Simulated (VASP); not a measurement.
# Rh (Fm-3m) in VASP: a series of runs

Runs on Rh. Level: PBE. Tasks: single point.

Everything below comes from runs of VASP 6.6.1. Logs are shortened: lines on timing, memory, paths and dates and some standing lists are left out, and cuts for length are marked.

### 1 The cell of the first run

Symmetry: Fm-3m, No. 225, cubic system. The conventional cell has a = 3.945 Å, b = 3.945 Å, c = 3.945 Å, α = 90.00°, β = 90.00°, γ = 90.00°. Rh (site symmetry m-3m) has 12 Rh at 2.79 Å within 3.7 Å.

### 2 Single point, PBE (15.34 Å³/atom)

The input, INCAR:

```
SYSTEM = Rh
  PREC = Accurate
  ENCUT = 500
  EDIFF = 1E-6
  ISMEAR = 0
  SIGMA = 0.3
  LREAL = .FALSE.
  LASPH = .TRUE.
  NELM = 120
  ALGO = Normal
  ISIF = 2
  LWAVE = .FALSE.
  LCHARG = .FALSE.
  GGA = PE
  NBANDS = 14
  GGA_COMPAT = .FALSE.
```

The input, KPOINTS:

```
Automatic mesh
0
G
  18 18 18
  0 0 0
```

The input, POSCAR:

```
Rh
1.0
    0.0000000000      1.9722591691      1.9722591691
    1.9722591691      0.0000000000      1.9722591691
    1.9722591691      1.9722591691      0.0000000000
Rh
1
Direct
    0.0000000000      0.0000000000      0.0000000000
```

Potentials or basis: VASP PAW PBE potentials, release 64 (Rh_pv).

Run with:

```bash
$ cat potpaw_PBE.64/Rh_pv/POTCAR > POTCAR
$ mpirun -np 1 vasp_std > vasp.out
```

OUTCAR:

```text
SYSTEM = Rh
   PREC = Accurate
   ENCUT = 500
   EDIFF = 1E-6
   ISMEAR = 0
   LREAL = .FALSE.
   LASPH = .TRUE.
   NELM = 120
   ISIF = 2
   GGA = PE

 ion  position               nearest neighbor table
   1  0.000  0.000  0.000-

  LATTYP: Found a face centered cubic cell.
 ALAT       =     3.9445183382

  Lattice vectors:

 A1 = (   0.0000000000,   1.9722591691,   1.9722591691)
 A2 = (   1.9722591691,   0.0000000000,   1.9722591691)
 A3 = (   1.9722591691,   1.9722591691,   0.0000000000)

Analysis of symmetry for initial positions (statically):
=====================================================================
 Subroutine PRICEL returns:
 Original cell was already a primitive cell.

 Routine SETGRP: Setting up the symmetry group for a
 face centered cubic supercell.

 Subroutine GETGRP returns: Found 48 space group operations
 (whereof 48 operations were pure point group operations)
 out of a pool of 48 trial point group operations.

The static configuration has the point symmetry O_h .

Analysis of symmetry for dynamics (positions and initial velocities):
=====================================================================
 Subroutine PRICEL returns:
 Original cell was already a primitive cell.

 Routine SETGRP: Setting up the symmetry group for a
 face centered cubic supercell.

 Subroutine GETGRP returns: Found 48 space group operations
 (whereof 48 operations were pure point group operations)
 out of a pool of 48 trial point group operations.

The dynamic configuration has the point symmetry O_h .

 Subroutine INISYM returns: Found 48 space group operations
 (whereof 48 operations are pure point group operations),
 and found     1 'primitive' translations

----------------------------------------------------------------------------------------

                                     Primitive cell

  volume of cell :      15.3434

  direct lattice vectors                    reciprocal lattice vectors
     0.000000000  1.972259169  1.972259169    -0.253516377  0.253516377  0.253516377
     1.972259169  0.000000000  1.972259169     0.253516377 -0.253516377  0.253516377
     1.972259169  1.972259169  0.000000000     0.253516377  0.253516377 -0.253516377

  length of vectors
     2.789195665  2.789195665  2.789195665     0.439103246  0.439103246  0.439103246

  position of ions in fractional coordinates (direct lattice)
     0.000000000  0.000000000  0.000000000

  ion indices of the primitive-cell ions
[... 81 lines left out ...]
   ISYM   =      2    0-nonsym 1-usesym 2-fastsym
   POTIM  = 0.5000    time-step for ionic-motion
   TEBEG  =    0.0;   TEEND  =   0.0 temperature during run
   PSTRESS=    0.0 pullay stress
   NELECT =      15.0000    total number of electrons
   NUPDOWN=      -1.0000    fix difference up-down
   EMIN   =  10.00;   EMAX   =-10.00  energy-range for DOS
   EFERMI =   0.00;   METHOD = LEGACY
   ISMEAR =     0;   SIGMA  =   0.30  broadening in eV -4-tet -1-fermi 0-gaus
   EFERMI_NEDOS =   21; number of points for ismear=-14 and -15
   IALGO  =     38    algorithm
   IMIX   =      4    mixing-type and parameters
     AMIX     =   0.40;   BMIX     =  1.00
     AMIX_MAG =   1.60;   BMIX_MAG =  1.00
  volume/ion in A,a.u.               =      15.34       103.54
  Fermi-wavevector in a.u.,A,eV,Ry     =   1.624793  3.070413 35.918714  2.639951
  Thomas-Fermi vector in A             =   2.718021
   LORBIT       =      0    0 simple, 1 ext, 2 COOP (PROOUT), +10 PAW based schemes
   GGA     = PE    functional components
   LHFCALC =     F    Hartree Fock is set to
   AEXX    =    0.0000 exact exchange contribution
   IVDW    =     0    specifies the selected vdW correction
   LEPSILON=     F    determine dielectric tensor
   LRPA    =     F    only Hartree local field effects (RPA)
 non-spin polarized calculation
 Gauss-broadening in eV      SIGMA  =   0.30
  energy-cutoff  :      500.00
  volume of cell :       15.34
 maximum number of plane-waves:       397
   NGX = 11   NGY = 11   NGZ = 11

 number of electron      15.0000003 magnetization

 Free energy of the ion-electron system (eV)
  ---------------------------------------------------
  ext. energy  EPLUGINS =         0.00000000
  ---------------------------------------------------
  free energy    TOTEN  =        -7.21516455 eV

  energy without entropy =       -7.14007343  energy(sigma->0) =       -7.17761899

 E-fermi :   9.9825     XC(G=0): -13.3343

 val. band max:        9.9765804401   @ k =   0.3333   0.1111   0.0000
 cond. band min:      10.0025914423   @ k =  -0.2778   0.3333   0.1111
 fundamental gap:      0.0260110022
 Fermi energy:         9.9824528202

 k-point     1 :       0.0000    0.0000    0.0000
  band No.  band energies     occupation
      1     -36.1869      2.00000
      2     -36.1869      2.00000
      3     -36.1869      2.00000
      4       2.8310      2.00000
      5       7.4092      2.00000
      6       7.4092      2.00000
      7       7.4092      2.00000
      8       9.1587      1.99990
      9       9.1587      1.99990
     10      26.0131      0.00000
     11      30.8617      0.00000
     12      30.8617      0.00000
     13      30.8617      0.00000
     14      30.8647      0.00000
[... 377 lines left out ...]
      1     -36.4259      2.00000
      2     -36.2366      2.00000
      3     -36.2151      2.00000
      4       4.5524      2.00000
      5       7.1055      2.00000
      6       7.7445      2.00000
      7       7.7903      2.00000
      8       9.0136      2.00000
      9       9.5787      1.94298
     10      24.6034      0.00000
     11      27.2908      0.00000
     12      30.8648      0.00000
     13      31.5826      0.00000
     14      33.5900      0.00000

 [... further k-points ...]

------------------------ aborting loop because EDIFF is reached ----------------------------------------

  FORCE on cell =-STRESS in cart. coord.  units (eV):
  Direction    XX          YY          ZZ          XY          YZ          ZX
  --------------------------------------------------------------------------------------
  -------------------------------------------------------------------------------------
  Total       -1.6577691     -1.6577691     -1.6577691      0.0000000     -0.0000000     -0.0000000
  in kB     -173.1062188   -173.1062188   -173.1062188      0.0000000     -0.0000000     -0.0000000
  external PRESSURE =    -173.1062188 kB  Pullay stress =       0.0000000 kB

 VOLUME and BASIS-vectors are now :
 -----------------------------------------------------------------------------
  energy-cutoff  :      500.00
  volume of cell :       15.34
      direct lattice vectors                 reciprocal lattice vectors
     0.000000000  1.972259169  1.972259169    -0.253516377  0.253516377  0.253516377
     1.972259169  0.000000000  1.972259169     0.253516377 -0.253516377  0.253516377
     1.972259169  1.972259169  0.000000000     0.253516377  0.253516377 -0.253516377

 POSITION                                       TOTAL-FORCE (eV/Angst)
 -----------------------------------------------------------------------------------
      0.00000      0.00000      0.00000        -0.000000      0.000000      0.000000
 -----------------------------------------------------------------------------------
    total drift:                                0.000000      0.000000      0.000000

  FREE ENERGIE OF THE ION-ELECTRON SYSTEM (eV)
  ---------------------------------------------------
  free  energy   TOTEN  =        -7.2151645473 eV

  energy  without entropy=       -7.1400734273  energy(sigma->0) =       -7.17761899
```

stdout:

```text
POSCAR found type information on POSCAR Rh
 POSCAR found :  1 types and       1 ions
 scaLAPACK will be used
 LDA part: xc-table for (Slater+PW92), standard interpolation
 POSCAR, INCAR and KPOINTS ok, starting setup
 FFT: planning ... GRIDC
 FFT: planning ... GRID_SOFT
 FFT: planning ... GRID
 WAVECAR not read
 entering main loop
```

Wall time 23 s (1 thread of Intel Xeon (Emerald Rapids), shared host); peak memory 0.15 GiB.

What came out:

- Free energy: -7.2152 eV
- Pressure: -17.3 GPa
- Band gap on the k mesh: zero (an odd number of electrons rules out a gap without spin polarisation)

Caveat: the cell stands under tension; so wide a smearing shifts energies and pressures.

### 3 Single point, PBE (13.65 Å³/atom)

This run uses another cell than the first one, of 13.65 Å³/atom.

The input, INCAR:

```
SYSTEM = Rh
PREC = Accurate
ENCUT = 500
EDIFF = 1E-6
ISMEAR = 0
SIGMA = 0.3
LREAL = .False.
LASPH = .True.
NELM = 120
ALGO = Normal
ISIF = 2
LWAVE = .False.
LCHARG = .True.
GGA = PE
LELF = .True.
LVHAR = .True.
NBANDS = 14
GGA_COMPAT = .False.
```

The input, KPOINTS:

```
regular mesh
0
Gamma
  18 18 18
  0 0 0
```

The input, POSCAR:

```
Rh
1.0
    0.0000000000      1.8970512447      1.8970512447
    1.8970512447      0.0000000000      1.8970512447
    1.8970512447      1.8970512447      0.0000000000
Rh
1
Direct
    0.0000000000      0.0000000000      0.0000000000
```

Potentials or basis: VASP PAW PBE potentials, release 64 (Rh_pv).

Run with:

```bash
$ cat potpaw_PBE.64/Rh_pv/POTCAR > POTCAR
$ mpirun -np 1 vasp_std > vasp.out
```

It took 21 s on 1 thread of Intel Xeon 8481C, shared host; peak memory 0.15 GiB.

It converged, with:

```yaml
Free_energy: -7.2783 eV
Pressure: 8.4 GPa
Band_gap_on_the_k_mesh: zero (an odd number of electrons rules out a gap without spin polarisation)
```

Levels at points of the mesh, in eV from the Fermi level:
```tsv
k point	band 3	band 4	band 5	band 6	band 7	band 8	band 9	band 10	band 11	band 12
(0.00, 0.00, 0.00)	-46.38	-8.00	-3.10	-3.10	-3.10	-0.99	-0.99	16.01	20.53	21.50
(0.50, 0.00, 0.00)	-46.48	-6.16	-3.18	-3.18	0.59	0.59	0.74	8.73	15.51	20.53
(0.50, 0.50, 0.00)	-46.65	-6.37	-5.99	0.56	1.01	1.01	3.29	12.38	13.38	13.38
```

Caveat: the cell stands under pressure; so wide a smearing shifts energies and pressures.

### 4 Single point, PBE

This run uses another cell than the first one, of 14.08 Å³/atom.

The input, INCAR:

```
PREC = Accurate ; ENCUT = 500
EDIFF = 1E-6 ; ISMEAR = 0
SIGMA = 0.3 ; LREAL = F
LASPH = T ; NELM = 120
ALGO = Normal ; ISIF = 2
LWAVE = F ; LCHARG = T
GGA = PE ; LELF = T
LVHAR = T ; NBANDS = 14
GGA_COMPAT = F
```

The input, KPOINTS:

```
regular mesh
0
Gamma
  20 20 20
```

The input, POSCAR:

```
Rh
1.0
    0.0000000000      1.9164102475      1.9164102475
    1.9164102475      0.0000000000      1.9164102475
    1.9164102475      1.9164102475      0.0000000000
Rh
1
Direct
    0.0000000000      0.0000000000      0.0000000000
```

Potentials or basis: VASP PAW PBE potentials, release 64 (Rh_pv).

Run with:

```bash
$ cat potpaw_PBE.64/Rh_pv/POTCAR > POTCAR
$ mpirun -np 1 vasp_std > vasp.out
```

OUTCAR:

```text
PREC = Accurate
   ENCUT = 500
   EDIFF = 1E-6
   ISMEAR = 0
   LREAL = F
   LASPH = T
   NELM = 120
   ISIF = 2
   GGA = PE

 ion  position               nearest neighbor table
   1  0.000  0.000  0.000-

  LATTYP: Found a face centered cubic cell.
 ALAT       =     3.8328204950

  Lattice vectors:

 A1 = (   0.0000000000,   1.9164102475,   1.9164102475)
 A2 = (   1.9164102475,   0.0000000000,   1.9164102475)
 A3 = (   1.9164102475,   1.9164102475,   0.0000000000)
[... 585 lines left out ...]
     13      32.9461      0.00000
     14      34.5520      0.00000

 [... further k-points ...]

------------------------ aborting loop because EDIFF is reached ----------------------------------------

  FORCE on cell =-STRESS in cart. coord.  units (eV):
  Direction    XX          YY          ZZ          XY          YZ          ZX
  --------------------------------------------------------------------------------------
  -------------------------------------------------------------------------------------
  Total        0.0081441      0.0081441      0.0081441      0.0000000     -0.0000000      0.0000000
  in kB        0.9269560      0.9269560      0.9269560      0.0000000     -0.0000000      0.0000000
  external PRESSURE =       0.9269560 kB  Pullay stress =       0.0000000 kB

 VOLUME and BASIS-vectors are now :
 -----------------------------------------------------------------------------
  energy-cutoff  :      500.00
  volume of cell :       14.08
      direct lattice vectors                 reciprocal lattice vectors
     0.000000000  1.916410247  1.916410247    -0.260904470  0.260904470  0.260904470
     1.916410247  0.000000000  1.916410247     0.260904470 -0.260904470  0.260904470
     1.916410247  1.916410247  0.000000000     0.260904470  0.260904470 -0.260904470

 POSITION                                       TOTAL-FORCE (eV/Angst)
 -----------------------------------------------------------------------------------
      0.00000      0.00000      0.00000         0.000000     -0.000000      0.000000
 -----------------------------------------------------------------------------------
    total drift:                                0.000000      0.000000      0.000000

  FREE ENERGIE OF THE ION-ELECTRON SYSTEM (eV)
  ---------------------------------------------------
  free  energy   TOTEN  =        -7.2891954816 eV

  energy  without entropy=       -7.2258167224  energy(sigma->0) =       -7.25750610
```

Wall time 26 s (1 thread of Intel Xeon 8481C, shared host); peak memory 0.16 GiB.

Results:

```yaml
Free_energy: -7.2892 eV
Pressure: 0.1 GPa
Band_gap_on_the_k_mesh: zero (an odd number of electrons rules out a gap without spin polarisation)
```

Levels at points of the mesh, in eV from the Fermi level:
```tsv
k point	band 4	band 5	band 6	band 7	band 8	band 9	band 10	band 11
(0.00, 0.00, 0.00)	-7.78	-2.95	-2.95	-2.95	-0.94	-0.94	16.02	20.62
(0.50, 0.00, 0.00)	-5.91	-3.03	-3.03	0.56	0.56	0.77	8.42	15.52
(0.50, 0.50, 0.00)	-6.08	-5.72	0.53	0.96	0.96	3.25	11.99	13.20
```

Caveat: so wide a smearing shifts energies and pressures.

### 5 The runs side by side

| cell | k mesh | gap on the mesh (eV) | pressure (GPa) |
| --- | --- | --- | --- |
| a = 2.789 Å, angles 60.0°, 1 atom | 18 × 18 × 18 | none | -17.3 |
| a = 2.683 Å, angles 60.0°, 1 atom | 18 × 18 × 18 | none | 8.4 |
| a = 2.710 Å, angles 60.0°, 1 atom | 20 × 20 × 20 | none | 0.1 |

Alike in all rows: task single point; level PBE; potentials or basis VASP PAW PBE potentials, release 64 (Rh_pv); no spin polarisation; cutoff (eV) 500; smearing gaussian 0.3 eV.

Caveats: so wide a smearing shifts energies and pressures; the cell stands under tension (at least some runs); the cell stands under pressure (at least some runs).

Total energies depend on the potentials used, so only differences within one code and one set of settings carry meaning.

The gap in the log of VASP goes by the Fermi energy; the results here count the filled bands.